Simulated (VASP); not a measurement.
A run of VASP 6.6.1 is set up as follows.

The input POSCAR:

```
Li2BrF
1.0
    3.5524599019      0.0000000000      0.0000000000
    0.0000000000      3.5524599019      0.0000000000
    0.0000000000      0.0000000000      4.8232899083
F Li Br
1 2 1
Direct
    0.0000000000      0.0000000000      0.0000000000
    0.0000000000      0.0000000000      0.5000000000
    0.5000000000      0.5000000000      0.0000000000
    0.5000000000      0.5000000000      0.5000000000
```

Contents of INCAR.step1:

```
PREC     = Accurate       # precision mode
ENCUT    = 500            # plane-wave cutoff, eV
EDIFF    = 1E-8           # SCF threshold, eV
ISMEAR   = 0              # smearing method
SIGMA    = 0.01           # smearing width, eV
LREAL    = False          # projectors in reciprocal space
LASPH    = True           # aspherical terms in the spheres
NELM     = 60             # most SCF steps
ALGO     = Normal         # electronic algorithm
LWAVE    = True           # write WAVECAR
LCHARG   = False          # write CHGCAR
GGA      = PE             # functional
```

The input INCAR.step2:

```
PREC     = Accurate       # precision mode
ENCUT    = 500            # plane-wave cutoff, eV
EDIFF    = 1E-8           # SCF threshold, eV
ISMEAR   = 0              # smearing method
SIGMA    = 0.01           # smearing width, eV
LREAL    = False          # projectors in reciprocal space
LASPH    = True           # aspherical terms in the spheres
NELM     = 1              # most SCF steps
ALGO     = Exact          # electronic algorithm
LWAVE    = True           # write WAVECAR
LCHARG   = False          # write CHGCAR
GGA      = PE             # functional
NBANDS   = 88             # bands
LOPTICS  = True           # frequency-dependent dielectric function
ISTART   = 1
```

The input INCAR.step3:

```
PREC     = Accurate       # precision mode
ENCUT    = 500            # plane-wave cutoff, eV
EDIFF    = 1E-8           # SCF threshold, eV
ISMEAR   = 0              # smearing method
SIGMA    = 0.01           # smearing width, eV
LREAL    = False          # projectors in reciprocal space
LASPH    = True           # aspherical terms in the spheres
ALGO     = EVGW0          # electronic algorithm
LWAVE    = False          # write WAVECAR
LCHARG   = False          # write CHGCAR
GGA      = PE             # functional
NELMGW   = 1            
NBANDS   = 88             # bands
ENCUTGW  = 150.0          # cutoff of the response function
NOMEGA   = 48             # frequency points
PRECFOCK = Fast         
ISTART   = 1            
NBANDSGW = 16
```

The input KPOINTS:

```
regular mesh
0
Gamma
  4 4 4
```

Potentials or basis: VASP PAW PBE potentials, release 64 (F_GW, Li_GW, Br_GW).

Launch:

```sh
$ cat potpaw_PBE.64/F_GW/POTCAR potpaw_PBE.64/Li_GW/POTCAR potpaw_PBE.64/Br_GW/POTCAR > POTCAR
$ cp INCAR.step1 INCAR
$ mpirun -np 1 vasp_std > vasp.out
$ cp INCAR.step2 INCAR
$ mpirun -np 1 vasp_std > vasp.out
$ cp INCAR.step3 INCAR
$ mpirun -np 1 vasp_std > vasp.out
```

(1) What does it give for the quasiparticle gap?

(2) Predict the least direct quasiparticle gap.

(3) Estimate the band gap of the starting levels on the mesh.

(4) What does it give for the least direct gap of the starting levels on the mesh?

Results:

(1) 8.12 eV.

(2) 8.12 eV.

(3) 5.52 eV.

(4) 5.52 eV.

Caveat: the k points lie up to 0.44 Å⁻¹ apart; bands, screening cutoff and mesh are small and nothing is extrapolated, so the quasiparticle values aren't converged.

Cost: the VASP run behind this (4 atoms in its input) needed 4 min of wall time on one MPI rank of Intel Xeon 6975P-C (Granite Rapids). The host was shared, so the time is rough.
